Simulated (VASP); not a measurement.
# Ni (Fd-3m) in VASP: further runs, part 2 of 2

VASP 6.6.1.

### 3 Relaxation of cell and atoms, PBE, collinear spin, ferromagnetic start

This run uses another cell than the first one, of 14.77 Å³/atom.

Input file INCAR:

```
ALGO     = Normal         # electronic algorithm
EDIFF    = 1E-6           # SCF threshold, eV
EDIFFG   = -0.01          # ionic threshold
ENCUT    = 600            # plane-wave cutoff, eV
GGA      = PE             # functional
IBRION   = 2              # ionic algorithm
ISIF     = 3              # what is computed and relaxed
ISMEAR   = -1             # smearing method
ISPIN    = 2              # spin polarisation
LASPH    = True           # aspherical terms in the spheres
LCHARG   = False          # write CHGCAR
LMAXMIX  = 4              # l up to which the mixer works
LORBIT   = 11             # projections on sites
LREAL    = False          # projectors in reciprocal space
LWAVE    = False          # write WAVECAR
MAGMOM   = 0.8 0.8        # initial moments
NELM     = 150            # most SCF steps
NSW      = 80             # ionic steps
PREC     = Accurate       # precision mode
SIGMA    = 0.05           # smearing width, eV
```

Input file KPOINTS:

```
k-points
0
Gamma
  11 11 11
```

Input file POSCAR:

```
Ni
1.0
    0.0000000000      2.4534603088      2.4534603088
    2.4534603088      0.0000000000      2.4534603088
    2.4534603088      2.4534603088      0.0000000000
Ni
2
Direct
    0.1250000000      0.1250000000      0.1250000000
    0.8750000000      0.8750000000      0.8750000000
```

Potentials or basis: VASP PAW PBE potentials, release 64 (Ni).

Launch:

```console
$ cat potpaw_PBE.64/Ni/POTCAR > POTCAR
$ mpirun -np 1 vasp_std > vasp.out
```

OUTCAR:

```text
EDIFF = 1E-6
   EDIFFG = -0.01
   ENCUT = 600
   GGA = PE
   IBRION = 2
   ISIF = 3
   ISMEAR = -1
   ISPIN = 2
   LASPH = True
   LORBIT = 11
   LREAL = False
   NELM = 150
   NSW = 80
   PREC = Accurate

 ion  position               nearest neighbor table
   1  0.125  0.125  0.125-   2 2.12   2 2.12   2 2.12   2 2.12
   2  0.875  0.875  0.875-   1 2.12   1 2.12   1 2.12   1 2.12

  LATTYP: Found a face centered cubic cell.
 ALAT       =     4.9069206176

  Lattice vectors:

 A1 = (   0.0000000000,   2.4534603088,   2.4534603088)
 A2 = (   2.4534603088,   0.0000000000,   2.4534603088)
 A3 = (   2.4534603088,   2.4534603088,   0.0000000000)

Analysis of symmetry for initial positions (statically):
=====================================================================
 Subroutine PRICEL returns:
 Original cell was already a primitive cell.

 Routine SETGRP: Setting up the symmetry group for a
 face centered cubic supercell.

 Subroutine GETGRP returns: Found 48 space group operations
 (whereof 12 operations were pure point group operations)
 out of a pool of 48 trial point group operations.

The static configuration has the point symmetry D_3d.
 The point group associated with its full space group is O_h .

Analysis of symmetry for dynamics (positions and initial velocities):
=====================================================================
 Subroutine PRICEL returns:
 Original cell was already a primitive cell.

 Routine SETGRP: Setting up the symmetry group for a
 face centered cubic supercell.

 Subroutine GETGRP returns: Found 48 space group operations
 (whereof 12 operations were pure point group operations)
 out of a pool of 48 trial point group operations.

The dynamic configuration has the point symmetry D_3d.
 The point group associated with its full space group is O_h .

Analysis of structural, dynamic, and magnetic symmetry:
=====================================================================
 Subroutine PRICEL returns:
 Original cell was already a primitive cell.

 Routine SETGRP: Setting up the symmetry group for a
 face centered cubic supercell.

 Subroutine GETGRP returns: Found 48 space group operations
 (whereof 12 operations were pure point group operations)
 out of a pool of 48 trial point group operations.

The overall configuration has the point symmetry D_3d.
[... 154 lines left out ...]
  --------------------------------------------------------------------------------------
  -------------------------------------------------------------------------------------
  Total        2.4921821      2.4921821      2.4921821      0.0000000      0.0000000      0.0000000
  in kB      135.1833645    135.1833645    135.1833645      0.0000000      0.0000000      0.0000000
  external PRESSURE =     135.1833645 kB  Pullay stress =       0.0000000 kB
[... 59 lines left out ...]
--------------------------------------- Ionic step        3  -------------------------------------------

 number of electron      19.9999987 magnetization      -1.6015285

 Free energy of the ion-electron system (eV)
  ---------------------------------------------------
  ext. energy  EPLUGINS =         0.00000000
  ---------------------------------------------------
  free energy    TOTEN  =        -8.56312457 eV

  energy without entropy =       -8.53295755  energy(sigma->0) =       -8.54804106

 E-fermi :   4.6868     XC(G=0): -10.6609

 val. band max:        4.6863828767   @ k =   0.4545   0.0000   0.0000
 cond. band min:       4.6870410413   @ k =  -0.4545   0.2727   0.0000
 fundamental gap:      0.0006581646
 Fermi energy:         4.6867620947

 spin component 1

 k-point     1 :       0.0000    0.0000    0.0000
  band No.  band energies     occupation
      1      -1.8524      1.00000
      2       2.2561      1.00000
      3       2.2561      1.00000
      4       2.3081      1.00000
      5       2.3081      1.00000
      6       2.3081      1.00000
      7       3.8054      1.00000
      8       3.8054      1.00000
      9       3.8054      1.00000
     10       4.8044      0.08688
     11       4.8044      0.08688
     12      16.4567      0.00000
     13      16.4567      0.00000
     14      16.4567      0.00000
[... 403 lines left out ...]
      4       2.3113      1.00000
      5       2.5296      1.00000
      6       2.8360      1.00000
      7       3.3799      1.00000
      8       3.6157      1.00000
      9       4.1882      0.99995
     10       4.5651      0.91933
     11       4.9158      0.01014
     12      10.2009      0.00000
     13      10.3899      0.00000
     14      14.5789      0.00000
     15      16.8989      0.00000

 [... further k-points ...]

 spin component 2

 k-point     1 :       0.0000    0.0000    0.0000
  band No.  band energies     occupation
      1      -1.8645      1.00000
      2       1.5238      1.00000
      3       1.5238      1.00000
      4       1.5511      1.00000
      5       1.5511      1.00000
      6       1.5511      1.00000
      7       2.9612      1.00000
      8       2.9612      1.00000
      9       2.9612      1.00000
     10       3.9013      1.00000
     11       3.9013      1.00000
     12      16.2905      0.00000
     13      16.2905      0.00000
     14      16.2905      0.00000
[... 444 lines left out ...]
  FREE ENERGIE OF THE ION-ELECTRON SYSTEM (eV)
  ---------------------------------------------------
  free  energy   TOTEN  =        -8.5631245727 eV

  energy  without entropy=       -8.5329575487  energy(sigma->0) =       -8.54804106

 reached required accuracy - stopping structural energy minimisation

 total charge

# of ion       s       p       d       tot
------------------------------------------
    1        0.541   0.343   8.331   9.214
    2        0.541   0.343   8.331   9.214
--------------------------------------------------
tot          1.081   0.685  16.662  18.429

 magnetization (x)

# of ion       s       p       d       tot
------------------------------------------
    1        0.013   0.015  -0.831  -0.803
    2        0.013   0.015  -0.831  -0.803
--------------------------------------------------
tot          0.025   0.030  -1.662  -1.607
```

CONTCAR:

```text
Ni
   1.00000000000000
     0.0000000000000000    2.5494271434978577    2.5494271434978577
     2.5494271434978577    0.0000000000000000    2.5494271434978577
     2.5494271434978577    2.5494271434978577    0.0000000000000000
  Ni
     2
Direct
     0.1250000000000000    0.1250000000000000    0.1250000000000000
     0.8750000000000000    0.8750000000000000    0.8750000000000000

  0.00000000E+00  0.00000000E+00  0.00000000E+00
  0.00000000E+00  0.00000000E+00  0.00000000E+00
```

Wall time 82 s (1 thread of Intel Xeon 6975P-C (Granite Rapids), shared host); peak memory 0.19 GiB.

Results:

| Property | Result |
| --- | --- |
| Free energy | -8.5631 eV |
| Relaxed volume | 16.57 Å³/atom |
| Relaxed cell | a = 3.605 Å, b = 3.605 Å, c = 3.605 Å, α = 60.00°, β = 60.00°, γ = 60.00° |
| Space group after relaxing (to 0.1 Å) | Fd-3m (No. 227) |
| Energy gained by relaxing | 68.2 meV/atom |
| Ionic steps | 3 |
| Pressure after relaxing | 0.0 GPa |
| Net moment | -1.60 μB per cell |
| Site moments | Ni -0.80 μB |
| Valence electrons inside the program's atomic spheres | Ni 9.21 |

The path:
```tsv
step	energy change (eV)	largest force (eV/Å)	pressure (GPa)	volume (Å³)
1	0.0000	0.0000	13.52	29.54
2	-0.1055	0.0000	-4.55	35.19
3	-0.1363	0.0000	0.05	33.14
```

Final structure:
```yaml
crystal:
  lattice:
    - [0.00000, 2.54943, 2.54943]
    - [2.54943, 0.00000, 2.54943]
    - [2.54943, 2.54943, 0.00000]
  atoms:
    - { symbol: Ni, position: [0.12500, 0.12500, 0.12500] }
    - { symbol: Ni, position: [0.87500, 0.87500, 0.87500] }
```

### 4 Single point, PBE, collinear spin, ferromagnetic start (14.59 Å³/atom)

This run uses another cell than the first one, of 14.59 Å³/atom.

Input file INCAR:

```
SYSTEM = Ni
ALGO = Normal ; EDIFF = 1E-6
ENCUT = 520 ; GGA = PE
ISIF = 2 ; ISMEAR = -1
ISPIN = 2 ; LASPH = .True.
LCHARG = .True. ; LELF = .True.
LMAXMIX = 4 ; LORBIT = 11
LREAL = .False. ; LVHAR = .True.
LWAVE = .False. ; MAGMOM = 0.839 0.839
NBANDS = 21 ; NELM = 150
PREC = Accurate ; SIGMA = 0.05
```

Input file KPOINTS:

```
k-points
0
Gamma
  17 17 17
  0 0 0
```

Input file POSCAR:

```
Ni
1.0
    0.0000000000      2.4437365351      2.4437365351
    2.4437365351      0.0000000000      2.4437365351
    2.4437365351      2.4437365351      0.0000000000
Ni
2
Direct
    0.1250000000      0.1250000000      0.1250000000
    0.8750000000      0.8750000000      0.8750000000
```

Potentials or basis: VASP PAW PBE potentials, release 64 (Ni).

Launch:

```console
$ cat potpaw_PBE.64/Ni/POTCAR > POTCAR
$ mpirun -np 1 vasp_std > vasp.out
```

OUTCAR:

```text
SYSTEM = Ni
   EDIFF = 1E-6
   ENCUT = 520
   GGA = PE
   ISIF = 2
   ISMEAR = -1
   ISPIN = 2
   LASPH = .True.
   LORBIT = 11
   LREAL = .False.
   NELM = 150
   PREC = Accurate

 ion  position               nearest neighbor table
   1  0.125  0.125  0.125-   2 2.12   2 2.12   2 2.12   2 2.12
   2  0.875  0.875  0.875-   1 2.12   1 2.12   1 2.12   1 2.12

  LATTYP: Found a face centered cubic cell.
 ALAT       =     4.8874730702

  Lattice vectors:

 A1 = (   0.0000000000,   2.4437365351,   2.4437365351)
 A2 = (   2.4437365351,   0.0000000000,   2.4437365351)
 A3 = (   2.4437365351,   2.4437365351,   0.0000000000)

Analysis of symmetry for initial positions (statically):
=====================================================================
 Subroutine PRICEL returns:
 Original cell was already a primitive cell.

 Routine SETGRP: Setting up the symmetry group for a
 face centered cubic supercell.

 Subroutine GETGRP returns: Found 48 space group operations
 (whereof 12 operations were pure point group operations)
 out of a pool of 48 trial point group operations.

The static configuration has the point symmetry D_3d.
 The point group associated with its full space group is O_h .

Analysis of symmetry for dynamics (positions and initial velocities):
=====================================================================
 Subroutine PRICEL returns:
 Original cell was already a primitive cell.

 Routine SETGRP: Setting up the symmetry group for a
 face centered cubic supercell.

 Subroutine GETGRP returns: Found 48 space group operations
 (whereof 12 operations were pure point group operations)
 out of a pool of 48 trial point group operations.

The dynamic configuration has the point symmetry D_3d.
 The point group associated with its full space group is O_h .

Analysis of structural, dynamic, and magnetic symmetry:
=====================================================================
 Subroutine PRICEL returns:
 Original cell was already a primitive cell.

 Routine SETGRP: Setting up the symmetry group for a
 face centered cubic supercell.

 Subroutine GETGRP returns: Found 48 space group operations
[... 148 lines left out ...]
  free energy    TOTEN  =        -8.39732244 eV

  energy without entropy =       -8.37262264  energy(sigma->0) =       -8.38497254

 E-fermi :   6.0022     XC(G=0): -11.3171

 val. band max:        5.9972993728   @ k =   0.3529   0.0588   0.0000
 cond. band min:       6.0059708007   @ k =  -0.4706   0.1765   0.0588
 fundamental gap:      0.0086714279
 Fermi energy:         6.0022416346

 spin component 1

 k-point     1 :       0.0000    0.0000    0.0000
  band No.  band energies     occupation
      1      -1.2319      1.00000
      2       2.3712      1.00000
      3       2.3712      1.00000
      4       2.4659      1.00000
      5       2.4659      1.00000
      6       2.4659      1.00000
[... 565 lines left out ...]
     20      24.0713      0.00000
     21      24.4409      0.00000

 [... further k-points ...]

 spin component 2

 k-point     1 :       0.0000    0.0000    0.0000
  band No.  band energies     occupation
      1      -1.2193      1.00000
      2       3.0967      1.00000
      3       3.0967      1.00000
      4       3.2001      1.00000
      5       3.2001      1.00000
      6       3.2001      1.00000
[... 565 lines left out ...]
     20      24.1097      0.00000
     21      24.5169      0.00000

 [... further k-points ...]

------------------------ aborting loop because EDIFF is reached ----------------------------------------

  FORCE on cell =-STRESS in cart. coord.  units (eV):
  Direction    XX          YY          ZZ          XY          YZ          ZX
  --------------------------------------------------------------------------------------
  -------------------------------------------------------------------------------------
  Total        2.8041610      2.8041610      2.8041610      0.0000000      0.0000000      0.0000000
  in kB      153.9289786    153.9289786    153.9289786      0.0000000      0.0000000      0.0000000
  external PRESSURE =     153.9289786 kB  Pullay stress =       0.0000000 kB

 VOLUME and BASIS-vectors are now :
 -----------------------------------------------------------------------------
  energy-cutoff  :      520.00
  volume of cell :       29.19
      direct lattice vectors                 reciprocal lattice vectors
     0.000000000  2.443736535  2.443736535    -0.204604708  0.204604708  0.204604708
     2.443736535  0.000000000  2.443736535     0.204604708 -0.204604708  0.204604708
     2.443736535  2.443736535  0.000000000     0.204604708  0.204604708 -0.204604708

 POSITION                                       TOTAL-FORCE (eV/Angst)
 -----------------------------------------------------------------------------------
      0.61093      0.61093      0.61093         0.000000      0.000000      0.000000
      4.27654      4.27654      4.27654        -0.000000     -0.000000     -0.000000
 -----------------------------------------------------------------------------------
    total drift:                                0.000000      0.000000     -0.000000

  FREE ENERGIE OF THE ION-ELECTRON SYSTEM (eV)
  ---------------------------------------------------
  free  energy   TOTEN  =        -8.3973224360 eV

  energy  without entropy=       -8.3726226373  energy(sigma->0) =       -8.38497254

 total charge

# of ion       s       p       d       tot
------------------------------------------
    1        0.584   0.423   8.384   9.391
    2        0.584   0.423   8.384   9.391
--------------------------------------------------
tot          1.168   0.845  16.768  18.781

 magnetization (x)

# of ion       s       p       d       tot
------------------------------------------
    1       -0.014  -0.016   0.808   0.778
    2       -0.014  -0.016   0.808   0.778
--------------------------------------------------
tot         -0.028  -0.032   1.615   1.556
```

OSZICAR:

```text
N       E                     dE             d eps       ncg     rms          rms(c)
DAV:   1     0.104031394237E+03    0.10403E+03   -0.88015E+03 14289   0.124E+03
DAV:   2    -0.366962400108E+01   -0.10770E+03   -0.99037E+02 14000   0.227E+02
DAV:   3    -0.966572194783E+01   -0.59961E+01   -0.58021E+01 16079   0.634E+01
DAV:   4    -0.974304669696E+01   -0.77325E-01   -0.77282E-01 15571   0.695E+00
DAV:   5    -0.974506448991E+01   -0.20178E-02   -0.20177E-02 16102   0.108E+00    0.124E+01
DAV:   6    -0.923176111393E+01    0.51330E+00   -0.91785E+00 16086   0.519E+01    0.981E+00
DAV:   7    -0.841916033856E+01    0.81260E+00   -0.26678E+00 16150   0.247E+01    0.289E+00
DAV:   8    -0.840345419357E+01    0.15706E-01   -0.22589E-02 17134   0.129E+00    0.156E+00
DAV:   9    -0.839773545119E+01    0.57187E-02   -0.25002E-03 20266   0.628E-01    0.392E-01
DAV:  10    -0.839729780819E+01    0.43764E-03   -0.61938E-04 19450   0.306E-01    0.853E-02
DAV:  11    -0.839732784588E+01   -0.30038E-04   -0.10028E-04 17966   0.100E-01    0.606E-02
DAV:  12    -0.839732683364E+01    0.10122E-05   -0.83966E-06 15093   0.264E-02    0.236E-02
DAV:  13    -0.839732305018E+01    0.37835E-05   -0.19741E-06 13882   0.173E-02    0.510E-03
DAV:  14    -0.839732243602E+01    0.61416E-06   -0.35932E-07  7764   0.528E-03
   1 F= -.83973224E+01 E0= -.83849725E+01  d E =-.246998E-01  mag=     1.5670
```

stdout:

```text
POSCAR found type information on POSCAR Ni
 POSCAR found :  1 types and       2 ions
 scaLAPACK will be used
 LDA part: xc-table for (Slater+PW92), standard interpolation
 POSCAR, INCAR and KPOINTS ok, starting setup
 FFT: planning ... GRIDC
 FFT: planning ... GRID_SOFT
 FFT: planning ... GRID
 WAVECAR not read
 entering main loop
```

Run time: 1.8 min. Hardware: 1 thread of Intel Xeon 6975P-C (Granite Rapids), shared host; peak memory 0.27 GiB.

What came out:

```yaml
Free_energy: -8.3973 eV
Pressure: 15.4 GPa
Net_moment: 1.57 μB per cell
Site_moments: Ni +0.78 μB
Valence_electrons_inside_the_program's_atomic_spheres: Ni 9.39
```

Caveat: the cell stands under pressure.

### 5 Summary

| task | cell | k mesh | cutoff (eV) | gap on the mesh (eV) | pressure (GPa) | moment (μB) |
| --- | --- | --- | --- | --- | --- | --- |
| single point | a = 3.606 Å, angles 60.0°, 2 atoms | 11 × 11 × 11 | 520 | none | 0.0 | 1.60 |
| relaxation of cell and atoms | relaxed from a = 3.470 Å, angles 60.0°, 2 atoms | 11 × 11 × 11 | 600 | none | 0.0 | 1.60 |
| single point | a = 3.456 Å, angles 60.0°, 2 atoms | 17 × 17 × 17 | 520 | none | 15.4 | 1.57 |

Alike in all rows: level PBE; potentials or basis VASP PAW PBE potentials, release 64 (Ni); spin collinear, ferromagnetic start; smearing fermi-dirac 0.05 eV.

Caveats: the cell stands under pressure (at least some runs).

Absolute energies hang on the potentials; compare differences alone.
